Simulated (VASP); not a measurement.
# ZrO3 (Pm-3m) in VASP: further runs, part 2 of 2

VASP 6.6.1. Earlier steps stand in the parts before.

## 3. Single point, LDA

File INCAR:

```
SYSTEM = ZrO3
  PREC = Accurate
  ENCUT = 520
  EDIFF = 1E-6
  ISMEAR = 0
  SIGMA = 0.05
  LREAL = .FALSE.
  LASPH = .TRUE.
  NELM = 80
  ALGO = Normal
  ISIF = 2
  LWAVE = .FALSE.
  LCHARG = .FALSE.
  GGA = CA
  NBANDS = 23
```

File KPOINTS:

```
regular mesh
0
G
  6 6 6
  0 0 0
```

File POSCAR:

```
ZrO3
1.0
    4.0903062192      0.0000000000      0.0000000000
    0.0000000000      4.0903062192      0.0000000000
    0.0000000000      0.0000000000      4.0903062192
Zr O
1 3
Direct
    0.5000000000      0.5000000000      0.5000000000
    0.5000000000      0.5000000000      0.0000000000
    0.5000000000      0.0000000000      0.5000000000
    0.0000000000      0.5000000000      0.5000000000
```

Potentials or basis: VASP PAW LDA potentials, release 64 (Zr_sv, O).

Run with:

```
$ cat potpaw_LDA.64/Zr_sv/POTCAR potpaw_LDA.64/O/POTCAR > POTCAR
$ mpirun -np 1 vasp_std > vasp.out
```

OUTCAR:

```text
SYSTEM = ZrO3
   PREC = Accurate
   ENCUT = 520
   EDIFF = 1E-6
   ISMEAR = 0
   LREAL = .FALSE.
   LASPH = .TRUE.
   NELM = 80
   ISIF = 2
   GGA = CA

 ion  position               nearest neighbor table
   1  0.500  0.500  0.500-   2 2.05   3 2.05   4 2.05   2 2.05   3 2.05   4 2.05
   2  0.500  0.500  0.000-   1 2.05   1 2.05
   3  0.500  0.000  0.500-   1 2.05   1 2.05
   4  0.000  0.500  0.500-   1 2.05   1 2.05

  LATTYP: Found a simple cubic cell.
 ALAT       =     4.0903062192

  Lattice vectors:

 A1 = (   4.0903062192,   0.0000000000,   0.0000000000)
 A2 = (   0.0000000000,   4.0903062192,   0.0000000000)
 A3 = (   0.0000000000,   0.0000000000,   4.0903062192)

Analysis of symmetry for initial positions (statically):
=====================================================================
 Subroutine PRICEL returns:
 Original cell was already a primitive cell.

 Routine SETGRP: Setting up the symmetry group for a
 simple cubic supercell.

 Subroutine GETGRP returns: Found 48 space group operations
 (whereof 48 operations were pure point group operations)
 out of a pool of 48 trial point group operations.
[... 161 lines left out ...]

 E-fermi :  -0.8215     XC(G=0):  -9.1656

 val. band max:       -0.8620061861   @ k =   0.1667   0.1667   0.0000
 cond. band min:      -0.8058206922   @ k =   0.3333   0.1667   0.1667
 fundamental gap:      0.0561854939
 Fermi energy:        -0.8214597383

 k-point     1 :       0.0000    0.0000    0.0000
  band No.  band energies     occupation
      1     -46.5612      2.00000
      2     -24.9471      2.00000
      3     -24.9471      2.00000
      4     -24.9471      2.00000
      5     -16.6356      2.00000
      6     -16.3550      2.00000
[... 509 lines left out ...]
     22      13.0251      0.00000
     23      13.0275      0.00000

------------------------ aborting loop because EDIFF is reached ----------------------------------------

  FORCE on cell =-STRESS in cart. coord.  units (eV):
  Direction    XX          YY          ZZ          XY          YZ          ZX
  --------------------------------------------------------------------------------------
  -------------------------------------------------------------------------------------
  Total        0.1736280      0.1736280      0.1736280     -0.0000000     -0.0000000      0.0000000
  in kB        4.0650222      4.0650222      4.0650222     -0.0000000     -0.0000000      0.0000000
  external PRESSURE =       4.0650222 kB  Pullay stress =       0.0000000 kB

 VOLUME and BASIS-vectors are now :
 -----------------------------------------------------------------------------
  energy-cutoff  :      520.00
  volume of cell :       68.43
      direct lattice vectors                 reciprocal lattice vectors
     4.090306219  0.000000000  0.000000000     0.244480473  0.000000000  0.000000000
     0.000000000  4.090306219  0.000000000     0.000000000  0.244480473  0.000000000
     0.000000000  0.000000000  4.090306219     0.000000000  0.000000000  0.244480473

 POSITION                                       TOTAL-FORCE (eV/Angst)
 -----------------------------------------------------------------------------------
      2.04515      2.04515      2.04515         0.000000      0.000000      0.000000
      2.04515      2.04515      0.00000         0.000000      0.000000      0.000000
      2.04515      0.00000      2.04515         0.000000      0.000000      0.000000
      0.00000      2.04515      2.04515         0.000000      0.000000      0.000000
 -----------------------------------------------------------------------------------
    total drift:                                0.000000      0.000000     -0.000000

  FREE ENERGIE OF THE ION-ELECTRON SYSTEM (eV)
  ---------------------------------------------------
  free  energy   TOTEN  =       -33.2845471348 eV

  energy  without entropy=      -33.2754979359  energy(sigma->0) =      -33.28002254
```

OSZICAR:

```text
N       E                     dE             d eps       ncg     rms          rms(c)
DAV:   1     0.246333818373E+03    0.24633E+03   -0.16102E+04   920   0.124E+03
DAV:   2    -0.191212622961E+02   -0.26546E+03   -0.25694E+03  1256   0.334E+02
DAV:   3    -0.364604911302E+02   -0.17339E+02   -0.17055E+02  1480   0.783E+01
DAV:   4    -0.369763466048E+02   -0.51586E+00   -0.51521E+00  1176   0.110E+01
DAV:   5    -0.369900203846E+02   -0.13674E-01   -0.13673E-01  1312   0.141E+00    0.303E+01
DAV:   6    -0.333726669728E+02    0.36174E+01   -0.11590E+01  1025   0.269E+01    0.126E+01
DAV:   7    -0.333074853145E+02    0.65182E-01   -0.72876E-01  1221   0.538E+00    0.789E+00
DAV:   8    -0.332885927026E+02    0.18893E-01   -0.11082E-01  1146   0.279E+00    0.134E+00
DAV:   9    -0.332841800588E+02    0.44126E-02   -0.19618E-02  1121   0.101E+00    0.629E-01
DAV:  10    -0.332845033410E+02   -0.32328E-03   -0.24536E-03   971   0.471E-01    0.119E-01
DAV:  11    -0.332845206598E+02   -0.17319E-04   -0.13952E-04  1175   0.111E-01    0.238E-02
DAV:  12    -0.332845471968E+02   -0.26537E-04   -0.32214E-05  1014   0.347E-02    0.688E-03
DAV:  13    -0.332845471348E+02    0.62017E-07   -0.80578E-07   874   0.697E-03
   1 F= -.33284547E+02 E0= -.33280023E+02  d E =-.904920E-02
```

stdout:

```text
POSCAR found type information on POSCAR ZrO
 POSCAR found :  2 types and       4 ions
 scaLAPACK will be used
 LDA part: xc-table for (Slater(with rela. corr.)+CA(PZ))
 , standard interpolation
 POSCAR, INCAR and KPOINTS ok, starting setup
 FFT: planning ... GRIDC
 FFT: planning ... GRID_SOFT
 FFT: planning ... GRID
 WAVECAR not read
 entering main loop
```

It took 14 s on 1 thread of AMD EPYC 9R45 (Zen 5), shared host; peak memory 0.13 GiB.

What came out:

| Quantity | Value |
| --- | --- |
| Free energy | -33.2845 eV |
| Pressure | 0.4 GPa |
| Band gap on the k mesh | zero (bands 15 and 16 overlap by 0.66 eV) |

Levels at points of the mesh, in eV from the Fermi level:
| k point | band 12 | band 13 | band 14 | band 15 | band 16 | band 17 | band 18 | band 19 |
| --- | --- | --- | --- | --- | --- | --- | --- | --- |
| (0.00, 0.00, 0.00) | -0.26 | -0.26 | 0.08 | 0.08 | 0.08 | 4.90 | 4.90 | 4.90 |
| (0.50, 0.00, 0.00) | -0.76 | -0.76 | -0.46 | 0.02 | 0.02 | 4.97 | 6.87 | 6.87 |
| (0.50, 0.50, 0.00) | -1.28 | -0.75 | -0.75 | -0.27 | 0.58 | 6.94 | 6.94 | 8.19 |
| (0.50, 0.50, 0.50) | -2.81 | -2.81 | 0.59 | 0.59 | 0.59 | 8.28 | 8.28 | 8.28 |

## 4. Relaxation of cell and atoms, LDA

File INCAR:

```
PREC = Accurate
ENCUT = 600
EDIFF = 1E-6
ISMEAR = 0
SIGMA = 0.05
LREAL = F
LASPH = T
NELM = 60
ALGO = Normal
ISIF = 3
LWAVE = F
LCHARG = F
IBRION = 2
NSW = 80
EDIFFG = -0.01
```

File KPOINTS:

```
Automatic mesh
0
Gamma
  6 6 6
```

POSCAR is that of step 3.

Potentials or basis: VASP PAW LDA potentials, release 64 (Zr_sv, O).

Run with:

```
$ cat potpaw_LDA.64/Zr_sv/POTCAR potpaw_LDA.64/O/POTCAR > POTCAR
$ mpirun -np 1 vasp_std > vasp.out
```

OUTCAR:

```text
PREC = Accurate
   ENCUT = 600
   EDIFF = 1E-6
   ISMEAR = 0
   LREAL = F
   LASPH = T
   NELM = 60
   ISIF = 3
   IBRION = 2
   NSW = 80
   EDIFFG = -0.01

 ion  position               nearest neighbor table
   1  0.500  0.500  0.500-   2 2.05   3 2.05   4 2.05   2 2.05   3 2.05   4 2.05
   2  0.500  0.500  0.000-   1 2.05   1 2.05
   3  0.500  0.000  0.500-   1 2.05   1 2.05
   4  0.000  0.500  0.500-   1 2.05   1 2.05

  LATTYP: Found a simple cubic cell.
 ALAT       =     4.0903062192

  Lattice vectors:

 A1 = (   4.0903062192,   0.0000000000,   0.0000000000)
 A2 = (   0.0000000000,   4.0903062192,   0.0000000000)
[... 182 lines left out ...]
  Direction    XX          YY          ZZ          XY          YZ          ZX
  --------------------------------------------------------------------------------------
  -------------------------------------------------------------------------------------
  Total        0.1188939      0.1188939      0.1188939      0.0000000      0.0000000     -0.0000000
  in kB        2.7835734      2.7835734      2.7835734      0.0000000      0.0000000     -0.0000000
  external PRESSURE =       2.7835734 kB  Pullay stress =       0.0000000 kB
[... 63 lines left out ...]
--------------------------------------- Ionic step        3  -------------------------------------------

 number of electron      29.9999987 magnetization

 Free energy of the ion-electron system (eV)
  ---------------------------------------------------
  ext. energy  EPLUGINS =         0.00000000
  ---------------------------------------------------
  free energy    TOTEN  =       -33.28913334 eV

  energy without entropy =      -33.28005075  energy(sigma->0) =      -33.28459204

 E-fermi :  -0.8361     XC(G=0):  -9.1559

 val. band max:       -0.8787296806   @ k =   0.1667   0.1667   0.0000
 cond. band min:      -0.8197303954   @ k =   0.5000   0.0000   0.0000
 fundamental gap:      0.0589992851
 Fermi energy:        -0.8360995632

 k-point     1 :       0.0000    0.0000    0.0000
  band No.  band energies     occupation
      1     -46.5867      2.00000
      2     -24.9696      2.00000
      3     -24.9696      2.00000
      4     -24.9696      2.00000
      5     -16.6458      2.00000
      6     -16.3640      2.00000
[... 460 lines left out ...]
  FREE ENERGIE OF THE ION-ELECTRON SYSTEM (eV)
  ---------------------------------------------------
  free  energy   TOTEN  =       -33.2891333361 eV

  energy  without entropy=      -33.2800507493  energy(sigma->0) =      -33.28459204

 reached required accuracy - stopping structural energy minimisation
```

OSZICAR:

```text
N       E                     dE             d eps       ncg     rms          rms(c)
DAV:   1     0.280865268962E+03    0.28087E+03   -0.17811E+04   760   0.167E+03
DAV:   2    -0.182479188818E+02   -0.29911E+03   -0.29378E+03  1125   0.408E+02
DAV:   3    -0.363225732803E+02   -0.18075E+02   -0.17780E+02  1140   0.978E+01
DAV:   4    -0.369772033087E+02   -0.65463E+00   -0.65112E+00  1086   0.151E+01
[... 22 lines left out ...]
DAV:   3    -0.332891206842E+02    0.14234E-03   -0.42045E-04  1063   0.188E-01    0.218E-02
DAV:   4    -0.332891239975E+02   -0.33133E-05   -0.84712E-05  1230   0.509E-02    0.217E-02
DAV:   5    -0.332891290385E+02   -0.50410E-05   -0.32419E-06   770   0.112E-02    0.129E-02
DAV:   6    -0.332891332068E+02   -0.41683E-05   -0.87250E-06   972   0.149E-02    0.270E-03
DAV:   7    -0.332891333361E+02   -0.12927E-06   -0.14967E-07   380   0.322E-03
   3 F= -.33289133E+02 E0= -.33284592E+02  d E =-.118137E-03
```

It took 40 s on 1 thread of AMD EPYC 9R45 (Zen 5), shared host; peak memory 0.16 GiB.

What came out:

- Free energy: -33.2891 eV
- Relaxed volume: 17.14 Å³/atom
- Relaxed cell: a = 4.093 Å, b = 4.093 Å, c = 4.093 Å, α = 90.00°, β = 90.00°, γ = 90.00°
- Space group after relaxing (to 0.1 Å): Pm-3m (No. 221)
- Energy gained by relaxing: 0.0 meV/atom
- Ionic steps: 3
- Pressure after relaxing: 0.0 GPa
- Band gap on the k mesh: zero (bands 15 and 16 overlap by 0.66 eV)

The path:
| step | energy change (eV) | largest force (eV/Å) | pressure (GPa) | volume (Å³) |
| --- | --- | --- | --- | --- |
| 1 | 0.0000 | 0.0000 | 0.28 | 68.43 |
| 2 | 0.0000 | 0.0000 | -0.27 | 68.73 |
| 3 | -0.0001 | 0.0000 | 0.00 | 68.58 |

Final structure:
```xyz
4
Lattice="4.0932 0.0000 0.0000 0.0000 4.0932 0.0000 0.0000 0.0000 4.0932" Properties=species:S:1:pos:R:3 pbc="T T T"
Zr    2.0466    2.0466    2.0466
O     2.0466    2.0466    0.0000
O     2.0466    0.0000    2.0466
O     0.0000    2.0466    2.0466
```

## 5. Relaxation of cell and atoms, LDA

This run uses another cell than the first one, of 19.03 Å³/atom.

File INCAR:

```
ALGO = Normal ; EDIFF = 1E-7
EDIFFG = -0.01 ; ENCUT = 600
IBRION = 2 ; ISIF = 3
ISMEAR = 0 ; LASPH = True
LCHARG = False ; LREAL = False
LWAVE = False ; NELM = 100
NSW = 80 ; PREC = Accurate
SIGMA = 0.05
```

File KPOINTS:

```
k-points
0
Gamma
  6 6 6
```

File POSCAR:

```
ZrO3
1.0
    4.2382850000      0.0000000000      0.0000000000
    0.0000000000      4.2382850000      0.0000000000
    0.0000000000      0.0000000000      4.2382850000
Zr O
1 3
Direct
    0.5000000000      0.5000000000      0.5000000000
    0.5000000000      0.5000000000      0.0000000000
    0.5000000000      0.0000000000      0.5000000000
    0.0000000000      0.5000000000      0.5000000000
```

Run with:

```
$ cat potpaw_LDA.64/Zr_sv/POTCAR potpaw_LDA.64/O/POTCAR > POTCAR
$ mpirun -np 1 vasp_std > vasp.out
```

Wall time 97 s (1 thread of AMD EPYC 9R45 (Zen 5), shared host); peak memory 0.16 GiB.

It converged, with:

```yaml
Free_energy: -33.3036 eV
Relaxed_volume: 17.14 Å³/atom
Relaxed_cell: a = 4.093 Å, b = 4.093 Å, c = 4.093 Å, α = 90.00°, β = 90.00°, γ = 90.00°
Space_group_after_relaxing_to_0.1_Å: Pm-3m (No. 221)
Energy_gained_by_relaxing: 69.5 meV/atom
Ionic_steps: 6
Pressure_after_relaxing: 0.0 GPa
Band_gap_on_the_k_mesh: zero (bands 15 and 16 overlap by 0.66 eV)
```

Step by step:
| step | energy change (eV) | largest force (eV/Å) | pressure (GPa) | volume (Å³) |
| --- | --- | --- | --- | --- |
| 1 | 0.0000 | 0.0000 | -10.86 | 76.13 |
| 2 | -0.0721 | 0.0000 | 12.09 | 62.79 |
| 3 | -0.2781 | 0.0000 | -0.13 | 68.61 |
| 4 | -0.2781 | 0.0000 | 0.14 | 68.47 |
| 5 | -0.2781 | 0.0000 | -0.10 | 68.60 |
| 6 | -0.2781 | 0.0000 | 0.00 | 68.55 |

Final structure:
```
Zr O
1.0
     4.09254    0.00000    0.00000
     0.00000    4.09254    0.00000
     0.00000    0.00000    4.09254
Zr O
1 3
Direct
  0.50000 0.50000 0.50000
  0.50000 0.50000 0.00000
  0.50000 0.00000 0.50000
  0.00000 0.50000 0.50000
```

Levels at points of the mesh, in eV from the Fermi level:
| k point | band 11 | band 12 | band 13 | band 14 | band 15 | band 16 | band 17 | band 18 | band 19 |
| --- | --- | --- | --- | --- | --- | --- | --- | --- | --- |
| (0.00, 0.00, 0.00) | -0.26 | -0.26 | -0.26 | 0.08 | 0.08 | 0.08 | 4.90 | 4.90 | 4.90 |
| (0.50, 0.00, 0.00) | -1.12 | -0.76 | -0.76 | -0.46 | 0.02 | 0.02 | 4.97 | 6.86 | 6.86 |
| (0.50, 0.50, 0.00) | -1.28 | -1.28 | -0.75 | -0.75 | -0.27 | 0.58 | 6.93 | 6.93 | 8.18 |
| (0.50, 0.50, 0.50) | -2.80 | -2.80 | -2.80 | 0.59 | 0.59 | 0.59 | 8.26 | 8.26 | 8.26 |

## 6. Summary

```tsv
task	cell	cutoff (eV)	gap on the mesh (eV)	pressure (GPa)	relaxed volume (Å³/atom)
single point	a = 4.090 Å, 4 atoms	520	none	0.4	-
relaxation of cell and atoms	relaxed from a = 4.090 Å, 4 atoms	600	none	0.0	17.14
relaxation of cell and atoms	relaxed from a = 4.238 Å, 4 atoms	600	none	0.0	17.14
```

Alike in all rows: level LDA; potentials or basis VASP PAW LDA potentials, release 64 (Zr_sv, O); no spin polarisation; k mesh 6 × 6 × 6; smearing gaussian 0.05 eV.

Absolute energies hang on the potentials; compare differences alone.

The gap in the log of VASP goes by the Fermi energy; the results here count the filled bands.